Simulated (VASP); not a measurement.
The system is DyMgF.

```
Dy Mg F
1.0
     4.28966    0.00000    0.00000
    -2.14483    3.71495    0.00000
     0.00000    0.00000    3.46966
Dy Mg F
1 1 1
Direct
  0.66667 0.33333 0.00000
  0.33333 0.66667 0.50000
  0.00000 0.00000 0.50000
```

The cell was generated, and may not be a known phase.

| Item | Value |
| --- | --- |
| Program | VASP 6.6.1 |
| Task | relaxation of cell and atoms |
| Functional | PBE |
| Potentials or basis | VASP PAW PBE potentials, release 64 (Dy_3, Mg, F), 4f in core |
| Cutoff | 600 eV |
| k mesh | 5 × 5 × 6 |
| Occupations | gaussian, width 0.2 eV |
| Spin | no spin polarisation |

At the start: pressure 7.7 GPa; volume 18.43 Å³/atom.

Problem. How do energy, volume and symmetry change on relaxing?

Solution. Over 18 steps the energy falls by 153.3 meV/atom and the volume is 20.07 Å³/atom (+8.9 %); space group P-6m2 (No. 187, to 0.1 Å) before and after.

The path:
```
step  energy change (eV)  largest force (eV/Å)  pressure (GPa)  volume (Å³)
   1              0.0000                0.0000            7.74        55.29
   2             -0.2003                0.0000            0.39        62.71
   3             -0.2034                0.0000           -0.57        64.07
   4             -0.2034                0.0000           -0.45        63.88
   5             -0.2229                0.0000           -0.40        63.72
   6             -0.2681                0.0000           -0.12        63.11
   7             -0.3354                0.0000            1.04        61.33
   8             -0.3928                0.0000            5.37        55.85
   9             -0.2082                0.0000            8.90        52.65
  10             -0.3872                0.0000            5.60        55.59
  11             -0.3966                0.0000            5.08        55.80
  12             -0.4074                0.0000            3.53        56.39
  13             -0.4076                0.0000            3.68        56.33
  14             -0.4141                0.0000            3.44        56.55
  15             -0.4306                0.0000            2.75        57.22
  16             -0.4518                0.0000            1.50        58.55
  17             -0.4565                0.0000           -0.63        61.21
  18             -0.4599                0.0000            0.11        60.21
```

Final structure:
```
CELL_PARAMETERS angstrom
3.73551 0.00000 0.00000
-1.86775 3.23504 0.00000
0.00000 0.00000 4.98261
ATOMIC_POSITIONS crystal
Dy 0.66667 0.33333 0.00000
Mg 0.33333 0.66667 0.50000
F 0.00000 0.00000 0.50000
```

Caveat: a cell axis changed by over 15 % at a fixed basis, so the end point is rough; the run has no spin polarisation.

Timing: the PBE cell relaxation behind this (3 atoms in its input) took 2.7 min of wall time on one MPI rank of Intel Xeon 8481C. The command was `mpirun -np 1 vasp_std > vasp.out`. The host was shared with other jobs, which can slow a run.
